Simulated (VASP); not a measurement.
# SnO in VASP: single point with PBE+D3(BJ)

Aim: the single point of SnO with PBE+D3(BJ).

All numbers are computed with VASP 6.6.1; they aren't measurements. Logs are shortened: lines on timing, memory, paths and dates and some standing lists are left out, and cuts for length are marked.

**1. The cell of the first run**

The cell holds a disordered packing, 18 atoms: a = 5.978 Å, b = 7.026 Å, c = 8.526 Å, α = 92.76°, β = 97.71°, γ = 97.42°.

**2. Single point, PBE+D3(BJ)**

Contents of INCAR:

```
SYSTEM = SnO
PREC     = Accurate       ! precision mode
ENCUT    = 520            ! plane-wave cutoff, eV
EDIFF    = 1E-6           ! SCF threshold, eV
ISMEAR   = 0              ! smearing method
SIGMA    = 0.1            ! smearing width, eV
LREAL    = Auto         
LASPH    = .True.         ! aspherical terms in the spheres
NELM     = 60             ! most SCF steps
ALGO     = Normal         ! electronic algorithm
ISIF     = 2              ! what is computed and relaxed
LWAVE    = .False.        ! write WAVECAR
LCHARG   = .False.        ! write CHGCAR
GGA      = PE             ! functional
IVDW     = 12             ! dispersion correction
NBANDS   = 105            ! bands
ISYM     = 0
```

Contents of KPOINTS:

```
Automatic mesh
0
Gamma
  3 3 2
  0 0 0
```

Contents of POSCAR:

```
SnO
1.0
    5.9441251611     -0.3998637161     -0.4887241171
   -0.4581475493      7.0082700459     -0.2016849276
   -0.4638407680     -0.1963813665      8.5110156850
Sn O
9 9
Direct
    0.3486825411      0.2948517375      0.8268818603
    0.1251492069      0.7520710715      0.8520583249
    0.3762318789      0.5829889490      0.3278030132
    0.0376124177      0.9371534029      0.4770325821
    0.8966449479      0.3679561752      0.0727277580
    0.3855805051      0.1143153841      0.2350288844
    0.7013694060      0.8167865087      0.0790629728
    0.5937389869      0.9242292849      0.6670209544
    0.8464323937      0.4184435698      0.5259045270
    0.6766679258      0.1196775624      0.1138286782
    0.1928934261      0.0236615134      0.7114351425
    0.3665977177      0.8056161128      0.1621326810
    0.0297218335      0.4620289401      0.3181957176
    0.1852417598      0.2211760610      0.0375249671
    0.4922902386      0.7661167535      0.8549437513
    0.8271821706      0.7195261602      0.5792319752
    0.1074561985      0.4638460269      0.7251783950
    0.3201499195      0.7752039344      0.5046141571
```

Potentials or basis: VASP PAW PBE potentials, release 64 (Sn_d, O).

Command:

```bash
cat potpaw_PBE.64/Sn_d/POTCAR potpaw_PBE.64/O/POTCAR > POTCAR
mpirun -np 1 vasp_std > vasp.out
```

OUTCAR:

```text
SYSTEM = SnO
   PREC = Accurate
   ENCUT = 520
   EDIFF = 1E-6
   ISMEAR = 0
   LREAL = Auto
   LASPH = .True.
   NELM = 60
   ISIF = 2
   GGA = PE
   IVDW = 12
   ISYM = 0
 IVDW          = 12

 ion  position               nearest neighbor table
   1  0.349  0.295  0.827-  17 2.11  11 2.14  14 2.21   8 3.46   5 3.61   2 3.64   5 3.71   6 3.75

   2  0.125  0.752  0.852-  15 2.18  17 2.23  11 2.32  16 2.71  12 2.82   7 3.45   8 3.51   4 3.51
                             5 3.59   9 3.62   1 3.64   7 3.68   8 3.72
   3  0.376  0.583  0.328-  18 2.07  13 2.12  12 2.16   6 3.36   7 3.40   9 3.44   5 3.48   8 3.65
                             4 3.69
   4  0.038  0.937  0.477-  11 2.11  16 2.15  18 2.15   8 3.28   6 3.30   2 3.51   8 3.51   3 3.69
                             7 3.70   9 3.73   9 3.74
   5  0.897  0.368  0.073-  10 2.12  14 2.17  13 2.18   3 3.48   7 3.50   2 3.59   1 3.61   1 3.71

   6  0.386  0.114  0.235-  10 2.14  14 2.16  12 2.21   4 3.30   7 3.34   3 3.36   1 3.75
   7  0.701  0.817  0.079-  15 2.13  10 2.16  12 2.20   6 3.34   3 3.40   2 3.45   5 3.50   8 3.62
                             2 3.68   4 3.70
   8  0.594  0.924  0.667-  15 2.10  18 2.12  16 2.30  11 2.65   4 3.28   1 3.46   2 3.51   4 3.51
                             7 3.62   3 3.65   2 3.72
   9  0.846  0.418  0.526-  17 2.13  16 2.16  13 2.22   3 3.44   2 3.62   4 3.73   4 3.74
  10  0.677  0.120  0.114-   5 2.12   6 2.14   7 2.16
  11  0.193  0.024  0.711-   4 2.11   1 2.14   2 2.32   8 2.65
  12  0.367  0.806  0.162-   3 2.16   7 2.20   6 2.21   2 2.82
  13  0.030  0.462  0.318-   3 2.12   5 2.18   9 2.22
  14  0.185  0.221  0.038-   6 2.16   5 2.17   1 2.21
  15  0.492  0.766  0.855-   8 2.10   7 2.13   2 2.18
  16  0.827  0.720  0.579-   4 2.15   9 2.16   8 2.30   2 2.71
  17  0.107  0.464  0.725-   1 2.11   9 2.13   2 2.23
  18  0.320  0.775  0.505-   3 2.07   8 2.12   4 2.15

IMPORTANT INFORMATION: All symmetrisations will be switched off!
NOSYMM: (Re-)initialisation of all symmetry stuff for point group C_1.

----------------------------------------------------------------------------------------

                                     Primitive cell

  volume of cell :     351.0875

  direct lattice vectors                    reciprocal lattice vectors
     5.944125161 -0.399863716 -0.488724117     0.169780731  0.011372808  0.009515272
    -0.458147549  7.008270046 -0.201684928     0.009966811  0.143451006  0.003853138
    -0.463840768 -0.196381366  8.511015685     0.009985423  0.004052404  0.118132489

  length of vectors
     5.977571931  7.026124467  8.525907687     0.170427046  0.143848445  0.118622997

  position of ions in fractional coordinates (direct lattice)
     0.348682541  0.294851737  0.826881860
     0.125149207  0.752071071  0.852058325
     0.376231879  0.582988949  0.327803013
     0.037612418  0.937153403  0.477032582
[... 105 lines left out ...]
   EMIN   =  10.00;   EMAX   =-10.00  energy-range for DOS
   EFERMI =   0.00;   METHOD = LEGACY
   ISMEAR =     0;   SIGMA  =   0.10  broadening in eV -4-tet -1-fermi 0-gaus
   EFERMI_NEDOS =   21; number of points for ismear=-14 and -15
   IALGO  =     38    algorithm
   IMIX   =      4    mixing-type and parameters
     AMIX     =   0.40;   BMIX     =  1.00
     AMIX_MAG =   1.60;   BMIX_MAG =  1.00
  volume/ion in A,a.u.               =      19.50       131.63
  Fermi-wavevector in a.u.,A,eV,Ry     =   1.310269  2.476050 23.358557  1.716806
  Thomas-Fermi vector in A             =   2.440811
   LORBIT       =      0    0 simple, 1 ext, 2 COOP (PROOUT), +10 PAW based schemes
   GGA     = PE    functional components
   LHFCALC =     F    Hartree Fock is set to
   AEXX    =    0.0000 exact exchange contribution
   IVDW    =    12    specifies the selected vdW correction
   LEPSILON=     F    determine dielectric tensor
   LRPA    =     F    only Hartree local field effects (RPA)
 non-spin polarized calculation
 Gauss-broadening in eV      SIGMA  =   0.10
  energy-cutoff  :      520.00
  volume of cell :      351.09
 maximum number of plane-waves:      9471
 NGX is ok and might be reduce to    48

 number of electron     179.9999997 magnetization

 Free energy of the ion-electron system (eV)
  ---------------------------------------------------
  ext. energy  EPLUGINS =         0.00000000
  ---------------------------------------------------
  free energy    TOTEN  =      -100.61366242 eV

  energy without entropy =     -100.61366242  energy(sigma->0) =     -100.61366242

 E-fermi :   5.7372     XC(G=0):  -9.6479

 val. band max:        5.2358515428   @ k =   0.3333  -0.0000   0.5000
 cond. band min:       6.7061759800   @ k =   0.3333  -0.0000   0.0000
 fundamental gap:      1.4703244371
 Fermi energy:         5.7371535004

 k-point     1 :       0.0000    0.0000    0.0000
  band No.  band energies     occupation
      1     -16.1295      2.00000
      2     -16.0617      2.00000
      3     -16.0058      2.00000
      4     -15.9724      2.00000
      5     -15.9414      2.00000
      6     -15.9148      2.00000
[... 1039 lines left out ...]
    101       9.6688      0.00000
    102       9.9590      0.00000
 [bands above 102 left out]

------------------------ aborting loop because EDIFF is reached ----------------------------------------

 Edisp (eV)   -3.79954

 E8    (eV) :    -1.6526

  FORCE on cell =-STRESS in cart. coord.  units (eV):
  Direction    XX          YY          ZZ          XY          YZ          ZX
  --------------------------------------------------------------------------------------
  -------------------------------------------------------------------------------------
  Total       0.39320     0.38247     0.43899    -0.07215    -0.00998     0.02638
  in kB       1.79434     1.74539     2.00333    -0.32924    -0.04553     0.12038
  external pressure =        1.85 kB  Pullay stress =        0.00 kB

 VOLUME and BASIS-vectors are now :
 -----------------------------------------------------------------------------
  energy-cutoff  :      520.00
  volume of cell :      351.09
      direct lattice vectors                 reciprocal lattice vectors
     5.944125161 -0.399863716 -0.488724117     0.169780731  0.011372808  0.009515272
    -0.458147549  7.008270046 -0.201684928     0.009966811  0.143451006  0.003853138
    -0.463840768 -0.196381366  8.511015685     0.009985423  0.004052404  0.118132489

 POSITION                                       TOTAL-FORCE (eV/Angst)
 -----------------------------------------------------------------------------------
      1.55399      1.76459      6.80773         0.065147      0.020302      0.018552
      0.00412      5.05335      7.03904        -0.058589      0.016373      0.030567
      1.81723      3.87093      2.48848         0.054905     -0.061247     -0.003129
     -0.42705      6.45910      3.85264        -0.044519      0.050850     -0.063979
      5.12746      2.20592      0.10656        -0.014833      0.064182     -0.044637
      2.13055      0.60082      1.78884        -0.036685      0.003087      0.059336
[... 10 lines left out ...]
      0.08986      3.06538      6.02594        -0.001366     -0.006108     -0.010513
      1.31379      5.20573      3.98197        -0.006085      0.010869      0.012406
 -----------------------------------------------------------------------------------
    total drift:                                0.018579      0.020420     -0.015292

  FREE ENERGIE OF THE ION-ELECTRON SYSTEM (eV)
  ---------------------------------------------------
  free  energy   TOTEN  =      -104.4132026243 eV

  energy  without entropy=     -104.4132026243  energy(sigma->0) =     -104.41320262
```

Run time: 11 min. Hardware: 1 thread of AMD EPYC 7R13 (Zen 3), shared host; peak memory 0.49 GiB.

What came out:

```yaml
Free_energy: -104.4132 eV
Pressure: 0.2 GPa
Largest_force: 0.095 eV/Å
Band_gap_on_the_k_mesh: 1.47 eV (least direct gap 1.52 eV)
Dispersion_energy_per_atom: -0.211 eV
```

Forces on the atoms (eV/Å):
```
Sn   0.065  0.020  0.019
Sn  -0.059  0.016  0.031
Sn   0.055 -0.061 -0.003
Sn  -0.045  0.051 -0.064
Sn  -0.015  0.064 -0.045
Sn  -0.037  0.003  0.059
Sn   0.082 -0.041  0.025
Sn   0.046  0.060 -0.008
Sn  -0.021 -0.054 -0.017
O    0.005 -0.005 -0.012
O    0.005 -0.019  0.015
O   -0.028  0.006 -0.006
O   -0.018  0.001  0.012
O   -0.014 -0.006 -0.015
O   -0.015 -0.036  0.000
O    0.001 -0.007  0.006
O   -0.001 -0.006 -0.011
O   -0.006  0.011  0.012
```

Levels at points of the mesh, in eV from the valence-band top:
```tsv
k point	band 86	band 87	band 88	band 89	band 90	band 91	band 92	band 93	band 94	band 95
(0.00, 0.00, 0.00)	-1.11	-0.68	-0.61	-0.38	-0.09	1.81	2.09	2.38	2.58	3.02
(0.00, 0.00, 0.50)	-1.03	-0.90	-0.41	-0.27	-0.02	1.99	2.21	2.29	2.54	2.78
```

Caveat: the atoms stand as in a frame of molecular dynamics; spin-orbit coupling is left out, which moves the levels of the heavy elements.
